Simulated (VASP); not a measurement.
# NbCd3 (Pm-3m) in VASP: a series of runs

The runs below take NbCd3 through electric field gradients, with PBE.

Everything below comes from runs of VASP 6.6.1. Logs are shortened: lines on timing, memory, paths and dates and some standing lists are left out, and cuts for length are marked.

## Step 1: The cell of the first run

The structure is cubic, space group Pm-3m (No. 221). Conventional cell: a = 4.215 Å, b = 4.215 Å, c = 4.215 Å, α = 90.00°, β = 90.00°, γ = 90.00°. Within 3.9 Å of Nb (site symmetry m-3m) lie 12 Cd at 2.98 Å. Within 3.9 Å of Cd (site symmetry 4/mmm) lie 4 Nb at 2.98 Å and 8 Cd at 2.98 Å.

## Step 2: Electric field gradients, PBE

Contents of INCAR:

```
PREC = Accurate ; ENCUT = 400
EDIFF = 1E-8 ; ISMEAR = -1
SIGMA = 0.05 ; LREAL = F
LASPH = T ; NELM = 120
ALGO = Normal ; ISIF = 2
LWAVE = F ; LCHARG = F
GGA = PE ; LEFG = T
NBANDS = 32 ; GGA_COMPAT = F
```

Contents of KPOINTS:

```
regular mesh
0
Gamma
  8 8 8
```

Contents of POSCAR:

```
NbCd3
1.0
    4.2150000000      0.0000000000      0.0000000000
    0.0000000000      4.2150000000      0.0000000000
    0.0000000000      0.0000000000      4.2150000000
Nb Cd
1 3
Direct
    0.0000000000      0.0000000000      0.0000000000
    0.0000000000      0.5000000000      0.5000000000
    0.5000000000      0.0000000000      0.5000000000
    0.5000000000      0.5000000000      0.0000000000
```

Potentials or basis: VASP PAW PBE potentials, release 64 (Nb_sv, Cd).

The run is started by

```
$ cat potpaw_PBE.64/Nb_sv/POTCAR potpaw_PBE.64/Cd/POTCAR > POTCAR
$ mpirun -np 1 vasp_std > vasp.out
```

OUTCAR:

```text
PREC = Accurate
   ENCUT = 400
   EDIFF = 1E-8
   ISMEAR = -1
   LREAL = F
   LASPH = T
   NELM = 120
   ISIF = 2
   GGA = PE

 ion  position               nearest neighbor table
   1  0.000  0.000  0.000-   2 2.98   3 2.98   4 2.98   2 2.98   3 2.98   2 2.98   4 2.98   2 2.98
                             3 2.98   4 2.98   3 2.98   4 2.98
   2  0.000  0.500  0.500-   1 2.98   3 2.98   4 2.98   1 2.98   4 2.98   1 2.98   3 2.98   1 2.98
                             3 2.98   4 2.98   4 2.98   3 2.98
   3  0.500  0.000  0.500-   1 2.98   2 2.98   4 2.98   1 2.98   4 2.98   2 2.98   4 2.98   4 2.98
                             1 2.98   2 2.98   1 2.98   2 2.98
   4  0.500  0.500  0.000-   1 2.98   2 2.98   3 2.98   2 2.98   3 2.98   1 2.98   3 2.98   3 2.98
                             1 2.98   2 2.98   2 2.98   1 2.98

  LATTYP: Found a simple cubic cell.
 ALAT       =     4.2150000000

  Lattice vectors:

 A1 = (   4.2150000000,   0.0000000000,   0.0000000000)
 A2 = (   0.0000000000,   4.2150000000,   0.0000000000)
 A3 = (   0.0000000000,   0.0000000000,   4.2150000000)

Analysis of symmetry for initial positions (statically):
=====================================================================
 Subroutine PRICEL returns:
 Original cell was already a primitive cell.

 Routine SETGRP: Setting up the symmetry group for a
 simple cubic supercell.

 Subroutine GETGRP returns: Found 48 space group operations
 (whereof 48 operations were pure point group operations)
 out of a pool of 48 trial point group operations.

The static configuration has the point symmetry O_h .

Analysis of symmetry for dynamics (positions and initial velocities):
=====================================================================
 Subroutine PRICEL returns:
 Original cell was already a primitive cell.

 Routine SETGRP: Setting up the symmetry group for a
 simple cubic supercell.

 Subroutine GETGRP returns: Found 48 space group operations
 (whereof 48 operations were pure point group operations)
 out of a pool of 48 trial point group operations.

The dynamic configuration has the point symmetry O_h .

 Subroutine INISYM returns: Found 48 space group operations
 (whereof 48 operations are pure point group operations),
 and found     1 'primitive' translations

----------------------------------------------------------------------------------------

                                     Primitive cell

  volume of cell :      74.8846

  direct lattice vectors                    reciprocal lattice vectors
     4.215000000  0.000000000  0.000000000     0.237247924  0.000000000  0.000000000
     0.000000000  4.215000000  0.000000000     0.000000000  0.237247924  0.000000000
     0.000000000  0.000000000  4.215000000     0.000000000  0.000000000  0.237247924

  length of vectors
     4.215000000  4.215000000  4.215000000     0.237247924  0.237247924  0.237247924

  position of ions in fractional coordinates (direct lattice)
     0.000000000  0.000000000  0.000000000
     0.000000000  0.500000000  0.500000000
     0.500000000  0.000000000  0.500000000
     0.500000000  0.500000000  0.000000000

  ion indices of the primitive-cell ions
   primitive index   ion index
                 1           1
                 2           2
                 3           3
                 4           4

----------------------------------------------------------------------------------------
[... 49 lines left out ...]
  0.375000  0.375000  0.125000     24.000000
  0.500000  0.375000  0.125000     24.000000
 [... further k-points ...]
   k-points           NKPTS =     35   k-points in BZ     NKDIM =     35   number of bands    NBANDS=     32
   number of dos      NEDOS =    301   number of ions     NIONS =      4
   total plane-waves  NPLWV =  21952
   dimension x,y,z NGX =    28 NGY =   28 NGZ =   28
   dimension x,y,z NGXF=    56 NGYF=   56 NGZF=   56
   ions per type =               1   3
   NGX,Y,Z   is equivalent  to a cutoff of  11.04, 11.04, 11.04 a.u.
   NGXF,Y,Z  is equivalent  to a cutoff of  22.09, 22.09, 22.09 a.u.
 SYSTEM =  unknown system
   PREC   = accura    normal or accurate (medium, high low for compatibility)
   ISTART =      0    job   : 0-new  1-cont  2-samecut
   ICHARG =      2    charge: 1-file 2-atom 10-const
   ISPIN  =      1    spin polarized calculation?
   LNONCOLLINEAR =      F non collinear calculations
   LSORBIT =      F    spin-orbit coupling
   LASPH  =      T    aspherical Exc in radial PAW
   ENCUT  =  400.0 eV  29.40 Ry    5.42 a.u.   6.87  6.87  6.87*2*pi/ulx,y,z
   NELM   =    120;   NELMIN=  2; NELMDL= -5     # of ELM steps
   EDIFF  = 0.1E-07   stopping-criterion for ELM
   LREAL  =      F    real-space projection
   EDIFFG = 0.1E-06   stopping-criterion for IOM
   NSW    =      0    number of steps for IOM
   IBRION =     -1    ionic relax: 0-MD 1-quasi-New 2-CG
   NFREE  =      0    steps in history (QN), initial steepest desc. (CG)
   ISIF   =      2    stress and relaxation
   ISYM   =      2    0-nonsym 1-usesym 2-fastsym
   POTIM  = 0.5000    time-step for ionic-motion
   TEBEG  =    0.0;   TEEND  =   0.0 temperature during run
   PSTRESS=    0.0 pullay stress
   NELECT =      49.0000    total number of electrons
   NUPDOWN=      -1.0000    fix difference up-down
   EMIN   =  10.00;   EMAX   =-10.00  energy-range for DOS
   EFERMI =   0.00;   METHOD = LEGACY
   ISMEAR =    -1;   SIGMA  =   0.05  broadening in eV -4-tet -1-fermi 0-gaus
   EFERMI_NEDOS =   21; number of points for ismear=-14 and -15
   IALGO  =     38    algorithm
   IMIX   =      4    mixing-type and parameters
     AMIX     =   0.40;   BMIX     =  1.00
     AMIX_MAG =   1.60;   BMIX_MAG =  1.00
  volume/ion in A,a.u.               =      18.72       126.34
  Fermi-wavevector in a.u.,A,eV,Ry     =   1.421268  2.685807 27.483802  2.020002
  Thomas-Fermi vector in A             =   2.542096
   LORBIT       =      0    0 simple, 1 ext, 2 COOP (PROOUT), +10 PAW based schemes
   GGA     = PE    functional components
   LHFCALC =     F    Hartree Fock is set to
   AEXX    =    0.0000 exact exchange contribution
   IVDW    =     0    specifies the selected vdW correction
   LEPSILON=     F    determine dielectric tensor
   LRPA    =     F    only Hartree local field effects (RPA)
 non-spin polarized calculation
  energy-cutoff  :      400.00
  volume of cell :       74.88
 maximum number of plane-waves:      1382
 NGX is ok and might be reduce to    28

 number of electron      49.0000081 magnetization

 Free energy of the ion-electron system (eV)
  ---------------------------------------------------
  ext. energy  EPLUGINS =         0.00000000
  ---------------------------------------------------
  free energy    TOTEN  =       -11.76172587 eV

  energy without entropy =      -11.74594692  energy(sigma->0) =      -11.75383639

 E-fermi :   5.2520     XC(G=0): -11.9535

 val. band max:        5.2391068013   @ k =   0.3750   0.2500   0.1250
 cond. band min:       5.3359404070   @ k =   0.2500   0.2500   0.1250
 fundamental gap:      0.0968336057
 Fermi energy:         5.2519547259

 k-point     1 :       0.0000    0.0000    0.0000
  band No.  band energies     occupation
      1     -49.6065      2.00000
      2     -25.6791      2.00000
      3     -25.6791      2.00000
      4     -25.6791      2.00000
      5      -4.4643      2.00000
      6      -4.2295      2.00000
[... 829 lines left out ...]
     31      11.6672      0.00000
     32      13.1104      0.00000

 [... further k-points ...]

------------------------ aborting loop because EDIFF is reached ----------------------------------------

  FORCE on cell =-STRESS in cart. coord.  units (eV):
  Direction    XX          YY          ZZ          XY          YZ          ZX
  --------------------------------------------------------------------------------------
  -------------------------------------------------------------------------------------
  Total        3.2007164      3.2007164      3.2007164      0.0000000      0.0000000     -0.0000000
  in kB       68.4802033     68.4802033     68.4802033      0.0000000      0.0000000     -0.0000000
  external PRESSURE =      68.4802033 kB  Pullay stress =       0.0000000 kB

 VOLUME and BASIS-vectors are now :
 -----------------------------------------------------------------------------
  energy-cutoff  :      400.00
  volume of cell :       74.88
      direct lattice vectors                 reciprocal lattice vectors
     4.215000000  0.000000000  0.000000000     0.237247924  0.000000000  0.000000000
     0.000000000  4.215000000  0.000000000     0.000000000  0.237247924  0.000000000
     0.000000000  0.000000000  4.215000000     0.000000000  0.000000000  0.237247924

 POSITION                                       TOTAL-FORCE (eV/Angst)
 -----------------------------------------------------------------------------------
      0.00000      0.00000      0.00000         0.000000      0.000000      0.000000
      0.00000      2.10750      2.10750         0.000000      0.000000      0.000000
      2.10750      0.00000      2.10750         0.000000      0.000000      0.000000
      2.10750      2.10750      0.00000         0.000000      0.000000      0.000000
 -----------------------------------------------------------------------------------
    total drift:                                0.000000      0.000000      0.000000

  FREE ENERGIE OF THE ION-ELECTRON SYSTEM (eV)
  ---------------------------------------------------
  free  energy   TOTEN  =       -11.7617258672 eV

  energy  without entropy=      -11.7459469183  energy(sigma->0) =      -11.75383639

 Electric field gradients (V/A^2)
---------------------------------------------------------------------
 ion       V_xx      V_yy      V_zz      V_xy      V_xz      V_yz
---------------------------------------------------------------------
   1      -0.000     0.000    -0.000    -0.000     0.000     0.000
   2     112.372   -56.186   -56.186    -0.000    -0.000    -0.000
   3     -56.186   112.372   -56.186    -0.000    -0.000    -0.000
   4     -56.186   -56.186   112.372    -0.000     0.000     0.000
---------------------------------------------------------------------

 Electric field gradients after diagonalization (V/A^2)
 (convention: |V_zz| > |V_xx| > |V_yy|)
----------------------------------------------------------------------
 ion       V_xx      V_yy      V_zz     asymmetry (V_yy - V_xx)/ V_zz
----------------------------------------------------------------------
   1       0.000    -0.000    -0.000       0.124
   2     -56.186   -56.186   112.372       0.000
   3     -56.186   -56.186   112.372       0.000
   4     -56.186   -56.186   112.372       0.000
----------------------------------------------------------------------

           NMR quadrupolar parameters

 Cq : quadrupolar parameter    Cq=e*Q*V_zz/h
 eta: asymmetry parameters     (V_yy - V_xx)/ V_zz
 Q  : nuclear electric quadrupole moment in mb (millibarn)
----------------------------------------------------------------------
 ion       Cq(MHz)       eta       Q (mb)
----------------------------------------------------------------------
   1      -0.000       0.124       1.000
   2       0.272       0.000       1.000
   3       0.272       0.000       1.000
   4       0.272       0.000       1.000
----------------------------------------------------------------------
```

Wall time 48 s (1 thread of Intel Xeon 8481C, shared host); peak memory 0.18 GiB.

Results:

| Property | Result |
| --- | --- |
| Free energy | -11.7617 eV |
| Pressure | 6.8 GPa |
| Band gap on the k mesh | zero (an odd number of electrons rules out a gap without spin polarisation) |
| Largest electric field gradient by atom | Nb +0.0; Cd +112.4 V/Å² |

Electric field gradients, principal values (V/Å²):
```
atom    least   middle  greatest (by size)
1 Nb    0.000    0.000               0.000
2 Cd  -56.186  -56.186             112.372
3 Cd  -56.186  -56.186             112.372
4 Cd  -56.186  -56.186             112.372
```

Caveat: the cell stands under pressure; without QUAD_EFG the Cq values of the log hold for a quadrupole moment of 1 mb, not for the nuclei.

(Part 1 of 2 ends here.)

The gap in the log of VASP goes by the Fermi energy; the results here count the filled bands.